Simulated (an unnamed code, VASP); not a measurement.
## One calculation of I, two programs

```xyz
1
Lattice="0.0000 2.3656 3.9098 2.1922 0.0000 3.9098 2.1922 2.3656 0.0000" Properties=species:S:1:pos:R:3 pbc="T T T"
I     0.0000    0.0000    0.0000
```

Alike in both runs: task single point; functional PBE0; k mesh 6 × 6 × 6; occupations fermi-dirac, width 0.05 eV; no spin polarisation.

|  | VASP | unnamed code |
| --- | --- | --- |
| version | VASP 6.6.1 | unnamed code |
| potentials or method | VASP PAW PBE potentials, release 64 (I), cutoff 520 eV | all-electron PAW datasets made for the crystal |

```csv
,VASP,unnamed code,unnamed code less VASP
gap on the k mesh at the Fermi level (eV),none,none,-
pressure (GPa),-0.9,-0.7,+0.19
"traceless stress, the component that is largest in VASP (GPa)",1.30,1.14,-0.161
```

A gap of «none» marks a metal or a gap that the smearing closes. The unnamed code ran all-electron here, and VASP with PAW potentials.

Neither program's run includes spin-orbit coupling. Noted on the unnamed code's run: the k mesh is thin for a metal, which can move the energy by tens of meV per atom.

How long it took:

|  | VASP | unnamed code |
| --- | --- | --- |
| wall time | not given | 52 s |
| run on | 1 core | 2 threads |
| processor | Intel Xeon Platinum 8259CL (Skylake/Cascade Lake) | AMD EPYC 9R45 (Zen 5) |
| launch command | `mpirun -np 1 vasp_std > vasp.out` | `dft run input.yaml --threads 2 --pin off --max-ram 8192MiB --backend cpu --events-out ev --progress --plain --runs-dir out` |

Each run was timed once on a shared host, so it is rough. A time includes anything else that the run computed. The unnamed code was a development build. These times show the scale of the cost.
